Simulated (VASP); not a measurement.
# LiGaO4 (P4/mmm) in VASP: further runs

LiGaO4 is run at these levels: PBE; tasks: single point, relaxation of cell and atoms.

Program: VASP 6.6.1. These are calculated values, not measurements. Logs are shortened: lines on timing, memory, paths and dates and some standing lists are left out, and cuts for length are marked.

## Step 1: The cell of the first run

The structure is tetragonal, space group P4/mmm (No. 123). Conventional cell: a = 3.373 Å, b = 3.373 Å, c = 4.770 Å, α = 90.00°, β = 90.00°, γ = 90.00°. Within 2.7 Å of Li (site symmetry 4/mmm) lie 8 O at 2.07 Å. Ga (site symmetry 4/mmm) has 8 O at 2.07 Å within 2.7 Å. Within 2.7 Å of O (site symmetry 2mm) lie 2 Li at 2.07 Å and 2 Ga at 2.07 Å and 6 O at 2.39 Å.

## Step 2: Single point, PBE

Input file INCAR:

```
SYSTEM = LiGaO4
ALGO     = Normal         ! electronic algorithm
EDIFF    = 1E-7           ! SCF threshold, eV
ENCUT    = 520            ! plane-wave cutoff, eV
GGA      = PE             ! functional
ISIF     = 2              ! what is computed and relaxed
ISMEAR   = 0              ! smearing method
LASPH    = .True.         ! aspherical terms in the spheres
LCHARG   = .False.        ! write CHGCAR
LREAL    = .False.        ! projectors in reciprocal space
LWAVE    = .False.        ! write WAVECAR
NBANDS   = 29             ! bands
NELM     = 80             ! most SCF steps
PREC     = Accurate       ! precision mode
SIGMA    = 0.1            ! smearing width, eV
```

Input file KPOINTS:

```
k-points
0
Gamma
  6 6 4
  0 0 0
```

Input file POSCAR:

```
LiGaO4
1.0
    3.3729473800      0.0000000000      0.0000000000
    0.0000000000      3.3729473800      0.0000000000
    0.0000000000      0.0000000000      4.7700679200
Li Ga O
1 1 4
Direct
    0.0000000000      0.0000000000      0.0000000000
    0.5000000000      0.5000000000      0.5000000000
    0.5000000000      0.0000000000      0.2500000000
    0.0000000000      0.5000000000      0.7500000000
    0.5000000000      0.0000000000      0.7500000000
    0.0000000000      0.5000000000      0.2500000000
```

Potentials or basis: VASP PAW PBE potentials, release 64 (Li_sv, Ga_d, O).

Run with:

```bash
cat potpaw_PBE.64/Li_sv/POTCAR potpaw_PBE.64/Ga_d/POTCAR potpaw_PBE.64/O/POTCAR > POTCAR
mpirun -np 1 vasp_std > vasp.out
```

OUTCAR:

```text
SYSTEM = LiGaO4
   EDIFF = 1E-7
   ENCUT = 520
   GGA = PE
   ISIF = 2
   ISMEAR = 0
   LASPH = .True.
   LREAL = .False.
   NELM = 80
   PREC = Accurate

 ion  position               nearest neighbor table
   1  0.000  0.000  0.000-   3 2.07   4 2.07   5 2.07   6 2.07   4 2.07   6 2.07   3 2.07   5 2.07

   2  0.500  0.500  0.500-   3 2.07   4 2.07   5 2.07   6 2.07   3 2.07   5 2.07   4 2.07   6 2.07

   3  0.500  0.000  0.250-   1 2.07   2 2.07   2 2.07   1 2.07
   4  0.000  0.500  0.750-   1 2.07   2 2.07   1 2.07   2 2.07
   5  0.500  0.000  0.750-   1 2.07   2 2.07   2 2.07   1 2.07
   6  0.000  0.500  0.250-   1 2.07   2 2.07   1 2.07   2 2.07

  LATTYP: Found a simple tetragonal cell.
 ALAT       =     3.3729473800
 C/A-ratio  =     1.4142135594

  Lattice vectors:

 A1 = (   3.3729473800,   0.0000000000,   0.0000000000)
 A2 = (   0.0000000000,   3.3729473800,   0.0000000000)
 A3 = (   0.0000000000,   0.0000000000,   4.7700679200)

Analysis of symmetry for initial positions (statically):
=====================================================================
 Subroutine PRICEL returns:
 Original cell was already a primitive cell.

 Routine SETGRP: Setting up the symmetry group for a
 simple tetragonal supercell.

 Subroutine GETGRP returns: Found 16 space group operations
 (whereof 16 operations were pure point group operations)
 out of a pool of 16 trial point group operations.

The static configuration has the point symmetry D_4h.

Analysis of symmetry for dynamics (positions and initial velocities):
=====================================================================
 Subroutine PRICEL returns:
 Original cell was already a primitive cell.

 Routine SETGRP: Setting up the symmetry group for a
 simple tetragonal supercell.

 Subroutine GETGRP returns: Found 16 space group operations
 (whereof 16 operations were pure point group operations)
 out of a pool of 16 trial point group operations.

The dynamic configuration has the point symmetry D_4h.

 Subroutine INISYM returns: Found 16 space group operations
 (whereof 16 operations are pure point group operations),
 and found     1 'primitive' translations

----------------------------------------------------------------------------------------

                                     Primitive cell

  volume of cell :      54.2680

  direct lattice vectors                    reciprocal lattice vectors
     3.372947380  0.000000000  0.000000000     0.296476609  0.000000000  0.000000000
     0.000000000  3.372947380  0.000000000     0.000000000  0.296476609  0.000000000
     0.000000000  0.000000000  4.770067920     0.000000000  0.000000000  0.209640621

  length of vectors
     3.372947380  3.372947380  4.770067920     0.296476609  0.296476609  0.209640621

  position of ions in fractional coordinates (direct lattice)
     0.000000000  0.000000000  0.000000000
     0.500000000  0.500000000  0.500000000
     0.500000000  0.000000000  0.250000000
     0.000000000  0.500000000  0.750000000
     0.500000000  0.000000000  0.750000000
     0.000000000  0.500000000  0.250000000

  ion indices of the primitive-cell ions
   primitive index   ion index
                 1           1
                 2           2
                 3           3
                 4           4
                 5           5
                 6           6

----------------------------------------------------------------------------------------

 KPOINTS: k-points

Automatic generation of k-mesh.
 Grid dimensions read from file:
 generate k-points for:    6    6    4

 Generating k-lattice:

  Cartesian coordinates                     Fractional coordinates (reciprocal lattice)
     0.049412768  0.000000000  0.000000000     0.166666667  0.000000000  0.000000000
     0.000000000  0.049412768  0.000000000     0.000000000  0.166666667  0.000000000
     0.000000000  0.000000000  0.052410155     0.000000000  0.000000000  0.250000000

  Length of vectors
     0.049412768  0.049412768  0.052410155

  Shift w.r.t. Gamma in fractional coordinates (k-lattice)
     0.000000000  0.000000000  0.000000000

 Subroutine IBZKPT returns following result:
 ===========================================

 Found     30 irreducible k-points:

 Following reciprocal coordinates:
            Coordinates               Weight
  0.000000  0.000000  0.000000      1.000000
  0.166667  0.000000  0.000000      4.000000
  0.333333  0.000000  0.000000      4.000000
  0.500000  0.000000  0.000000      2.000000
  0.166667  0.166667  0.000000      4.000000
  0.333333  0.166667  0.000000      8.000000
[... 16 lines left out ...]
  0.333333  0.000000  0.500000      4.000000
  0.500000  0.000000  0.500000      2.000000
 [... further k-points ...]
   k-points           NKPTS =     30   k-points in BZ     NKDIM =     30   number of bands    NBANDS=     29
   number of dos      NEDOS =    301   number of ions     NIONS =      6
   total plane-waves  NPLWV =  28224
   dimension x,y,z NGX =    28 NGY =   28 NGZ =   36
   dimension x,y,z NGXF=    56 NGYF=   56 NGZF=   72
   ions per type =               1   1   4
   NGX,Y,Z   is equivalent  to a cutoff of  13.80, 13.80, 12.55 a.u.
   NGXF,Y,Z  is equivalent  to a cutoff of  27.60, 27.60, 25.09 a.u.
 SYSTEM =  LiGaO4
   PREC   = accura    normal or accurate (medium, high low for compatibility)
   ISTART =      0    job   : 0-new  1-cont  2-samecut
   ICHARG =      2    charge: 1-file 2-atom 10-const
   ISPIN  =      1    spin polarized calculation?
   LNONCOLLINEAR =      F non collinear calculations
   LSORBIT =      F    spin-orbit coupling
   LASPH  =      T    aspherical Exc in radial PAW
   ENCUT  =  520.0 eV  38.22 Ry    6.18 a.u.   6.27  6.27  8.87*2*pi/ulx,y,z
   NELM   =     80;   NELMIN=  2; NELMDL= -5     # of ELM steps
   EDIFF  = 0.1E-06   stopping-criterion for ELM
   LREAL  =      F    real-space projection
   EDIFFG = 0.1E-05   stopping-criterion for IOM
   NSW    =      0    number of steps for IOM
   IBRION =     -1    ionic relax: 0-MD 1-quasi-New 2-CG
   NFREE  =      0    steps in history (QN), initial steepest desc. (CG)
   ISIF   =      2    stress and relaxation
   ISYM   =      2    0-nonsym 1-usesym 2-fastsym
   POTIM  = 0.5000    time-step for ionic-motion
   TEBEG  =    0.0;   TEEND  =   0.0 temperature during run
   PSTRESS=    0.0 pullay stress
   NELECT =      40.0000    total number of electrons
   NUPDOWN=      -1.0000    fix difference up-down
   EMIN   =  10.00;   EMAX   =-10.00  energy-range for DOS
   EFERMI =   0.00;   METHOD = LEGACY
   ISMEAR =     0;   SIGMA  =   0.10  broadening in eV -4-tet -1-fermi 0-gaus
   EFERMI_NEDOS =   21; number of points for ismear=-14 and -15
   IALGO  =     38    algorithm
   IMIX   =      4    mixing-type and parameters
     AMIX     =   0.40;   BMIX     =  1.00
     AMIX_MAG =   1.60;   BMIX_MAG =  1.00
  volume/ion in A,a.u.               =       9.04        61.04
  Fermi-wavevector in a.u.,A,eV,Ry     =   1.478814  2.794554 29.754462  2.186891
  Thomas-Fermi vector in A             =   2.593049
   LORBIT       =      0    0 simple, 1 ext, 2 COOP (PROOUT), +10 PAW based schemes
   GGA     = PE    functional components
   LHFCALC =     F    Hartree Fock is set to
   AEXX    =    0.0000 exact exchange contribution
   IVDW    =     0    specifies the selected vdW correction
   LEPSILON=     F    determine dielectric tensor
   LRPA    =     F    only Hartree local field effects (RPA)
 non-spin polarized calculation
 Gauss-broadening in eV      SIGMA  =   0.10
  energy-cutoff  :      520.00
  volume of cell :       54.27
 maximum number of plane-waves:      1484
 NGX is ok and might be reduce to    28

 number of electron      39.9999989 magnetization

 Free energy of the ion-electron system (eV)
  ---------------------------------------------------
  ext. energy  EPLUGINS =         0.00000000
  ---------------------------------------------------
  free energy    TOTEN  =       -27.29417008 eV

  energy without entropy =      -27.26100704  energy(sigma->0) =      -27.27758856

 E-fermi :   2.7257     XC(G=0): -11.3135

 val. band max:        2.7169541023   @ k =   0.3333   0.1667   0.2500
 cond. band min:       2.7330222639   @ k =   0.3333   0.0000   0.2500
 fundamental gap:      0.0160681617
 Fermi energy:         2.7256911340

 k-point     1 :       0.0000    0.0000    0.0000
  band No.  band energies     occupation
      1     -39.5305      2.00000
      2     -16.5651      2.00000
      3     -14.8736      2.00000
      4     -13.9273      2.00000
      5     -12.3119      2.00000
      6     -10.4059      2.00000
[... 21 lines left out ...]
     28      16.2362      0.00000
     29      16.8487      0.00000

 k-point     2 :       0.1667    0.0000    0.0000
  band No.  band energies     occupation
      1     -39.5294      2.00000
      2     -16.3867      2.00000
      3     -14.7509      2.00000
      4     -14.0698      2.00000
      5     -12.6074      2.00000
      6     -10.4014      2.00000
[... 21 lines left out ...]
     28      16.8010      0.00000
     29      17.0853      0.00000

 k-point     3 :       0.3333    0.0000    0.0000
  band No.  band energies     occupation
      1     -39.5272      2.00000
      2     -15.8979      2.00000
      3     -14.4997      2.00000
      4     -14.4072      2.00000
      5     -13.1998      2.00000
      6     -10.3924      2.00000
[... 21 lines left out ...]
     28      17.6158      0.00000
     29      18.0247      0.00000

 k-point     4 :       0.5000    0.0000    0.0000
  band No.  band energies     occupation
      1     -39.5262      2.00000
      2     -15.3686      2.00000
      3     -15.0070      2.00000
      4     -14.0222      2.00000
      5     -13.6817      2.00000
      6     -10.3878      2.00000
[... 21 lines left out ...]
     28      18.5262      0.00000
     29      18.7143      0.00000

 k-point     5 :       0.1667    0.1667    0.0000
  band No.  band energies     occupation
      1     -39.5283      2.00000
      2     -16.2173      2.00000
      3     -14.6415      2.00000
      4     -14.1807      2.00000
      5     -12.8341      2.00000
      6     -10.2796      2.00000
[... 21 lines left out ...]
     28      17.3077      0.00000
     29      17.3873      0.00000
[... 510 lines left out ...]
     28      17.0864      0.00000
     29      18.4478      0.00000

 k-point    22 :       0.1667    0.0000    0.5000
  band No.  band energies     occupation
      1     -39.5294      2.00000
      2     -15.9811      2.00000
      3     -15.3169      2.00000
      4     -13.7275      2.00000
      5     -13.1059      2.00000
      6     -10.4063      2.00000
[... 21 lines left out ...]
     28      17.2581      0.00000
     29      18.3530      0.00000

 k-point    23 :       0.3333    0.0000    0.5000
  band No.  band energies     occupation
      1     -39.5272      2.00000
      2     -15.4747      2.00000
      3     -14.9550      2.00000
      4     -14.1075      2.00000
      5     -13.7247      2.00000
      6     -10.3965      2.00000
[... 21 lines left out ...]
     28      17.2809      0.00000
     29      18.7118      0.00000

 k-point    24 :       0.5000    0.0000    0.5000
  band No.  band energies     occupation
      1     -39.5260      2.00000
      2     -14.9228      2.00000
      3     -14.6026      2.00000
      4     -14.4729      2.00000
      5     -14.3141      2.00000
      6     -10.3915      2.00000
[... 21 lines left out ...]
     28      18.1089      0.00000
     29      18.9511      0.00000

 [... further k-points ...]

------------------------ aborting loop because EDIFF is reached ----------------------------------------

  FORCE on cell =-STRESS in cart. coord.  units (eV):
  Direction    XX          YY          ZZ          XY          YZ          ZX
  --------------------------------------------------------------------------------------
  -------------------------------------------------------------------------------------
  Total        1.4889936      1.4889936      1.7139216      0.0000000     -0.0000000      0.0000000
  in kB       43.9602059     43.9602059     50.6008525      0.0000000     -0.0000000      0.0000000
  external PRESSURE =      46.1737548 kB  Pullay stress =       0.0000000 kB

 VOLUME and BASIS-vectors are now :
 -----------------------------------------------------------------------------
  energy-cutoff  :      520.00
  volume of cell :       54.27
      direct lattice vectors                 reciprocal lattice vectors
     3.372947380  0.000000000  0.000000000     0.296476609  0.000000000  0.000000000
     0.000000000  3.372947380  0.000000000     0.000000000  0.296476609  0.000000000
     0.000000000  0.000000000  4.770067920     0.000000000  0.000000000  0.209640621

 POSITION                                       TOTAL-FORCE (eV/Angst)
 -----------------------------------------------------------------------------------
      0.00000      0.00000      0.00000         0.000000     -0.000000      0.000000
      1.68647      1.68647      2.38503         0.000000     -0.000000      0.000000
      1.68647      0.00000      1.19252         0.000000     -0.000000      0.172160
      0.00000      1.68647      3.57755         0.000000      0.000000     -0.172160
      1.68647      0.00000      3.57755         0.000000     -0.000000     -0.172160
      0.00000      1.68647      1.19252        -0.000000      0.000000      0.172160
 -----------------------------------------------------------------------------------
    total drift:                                0.000000      0.000000      0.000000

  FREE ENERGIE OF THE ION-ELECTRON SYSTEM (eV)
  ---------------------------------------------------
  free  energy   TOTEN  =       -27.2941700830 eV

  energy  without entropy=      -27.2610070376  energy(sigma->0) =      -27.27758856
```

Run time: 49 s. Hardware: 1 thread of Intel Xeon Platinum 8375C at 2.90GHz (Ice Lake), shared host; peak memory 0.19 GiB.

What came out:

```
Free energy            : -27.2942 eV
Largest force          : 0.172 eV/Å
Band gap on the k mesh : zero (bands 20 and 21 overlap by 2.21 eV)
```

Forces on the atoms (eV/Å):
```
Li   0.000  0.000  0.000
Ga   0.000  0.000  0.000
O    0.000  0.000  0.172
O    0.000  0.000 -0.172
O    0.000  0.000 -0.172
O    0.000  0.000  0.172
```

Caveat: the cutoff is under 1.25 times the usual one of these potentials, so pressure, stress and relaxed cells hold a basis-set (Pulay) error.

## Step 3: Single point, PBE

This run uses another cell than the first one, of 9.49 Å³/atom.

Input file INCAR:

```
SYSTEM = LiGaO4
PREC = Accurate
ENCUT = 520
EDIFF = 1E-6
ISMEAR = 0
SIGMA = 0.1
LREAL = .FALSE.
LASPH = .TRUE.
NELM = 100
ALGO = Normal
ISIF = 2
LWAVE = .FALSE.
LCHARG = .FALSE.
GGA = PE
NBANDS = 29
```

Input file KPOINTS:

```
Automatic mesh
0
G
  6 6 4
  0 0 0
```

Input file POSCAR:

```
LiGaO4
1.0
    3.1633431575      0.0000000000      0.0000000000
    0.0000000000      3.1633431575      0.0000000000
    0.0000000000      0.0000000000      5.6912918301
Li Ga O
1 1 4
Direct
    0.0000000000      0.0000000000      0.0000000000
    0.5000000000      0.5000000000      0.5000000000
    0.5000000000      0.0000000000      0.2643550239
    0.0000000000      0.5000000000      0.7356449761
    0.5000000000      0.0000000000      0.7356449761
    0.0000000000      0.5000000000      0.2643550239
```

Potentials or basis: VASP PAW PBE potentials, release 64 (Li_sv, Ga_d, O).

Run with:

```bash
cat potpaw_PBE.64/Li_sv/POTCAR potpaw_PBE.64/Ga_d/POTCAR potpaw_PBE.64/O/POTCAR > POTCAR
mpirun -np 1 vasp_std > vasp.out
```

Run time: 36 s. Hardware: 1 thread of Intel Xeon Platinum 8375C at 2.90GHz (Ice Lake), shared host; peak memory 0.19 GiB.

The run converged. Its results:

```
Free energy            : -27.9072 eV
Largest force          : 0.052 eV/Å
Band gap on the k mesh : zero (bands 20 and 21 overlap by 2.80 eV)
```

Forces on the atoms (eV/Å):
```
Li   0.000  0.000  0.000
Ga   0.000  0.000  0.000
O    0.000  0.000 -0.052
O    0.000  0.000  0.052
O    0.000  0.000  0.052
O    0.000  0.000 -0.052
```

Levels at points of the mesh, in eV from the Fermi level:
| k point | band 16 | band 17 | band 18 | band 19 | band 20 | band 21 | band 22 | band 23 | band 24 | band 25 |
| --- | --- | --- | --- | --- | --- | --- | --- | --- | --- | --- |
| (0.00, 0.00, 0.00) | -2.51 | -1.44 | -0.07 | 0.48 | 0.48 | 0.80 | 0.80 | 4.31 | 10.54 | 10.60 |
| (0.50, 0.00, 0.00) | -2.19 | -1.89 | -1.82 | -1.66 | -1.49 | -1.23 | -0.93 | 6.27 | 8.83 | 10.18 |
| (0.50, 0.50, 0.00) | -3.89 | -0.83 | -0.83 | 1.13 | 1.14 | 1.45 | 1.57 | 4.86 | 9.88 | 9.88 |
| (0.00, 0.00, 0.50) | -3.53 | -0.98 | -0.60 | 0.53 | 0.53 | 0.75 | 0.75 | 5.43 | 9.08 | 10.59 |
| (0.50, 0.00, 0.50) | -2.23 | -2.20 | -2.00 | -1.74 | -1.68 | -1.63 | -1.54 | 6.55 | 9.22 | 10.42 |
| (0.50, 0.50, 0.50) | -3.19 | -1.77 | -1.77 | 1.11 | 1.17 | 1.48 | 1.54 | 5.38 | 10.19 | 11.26 |

Caveat: the cutoff is under 1.25 times the usual one of these potentials, so pressure, stress and relaxed cells hold a basis-set (Pulay) error.

(Continued in part 2 of 2.)
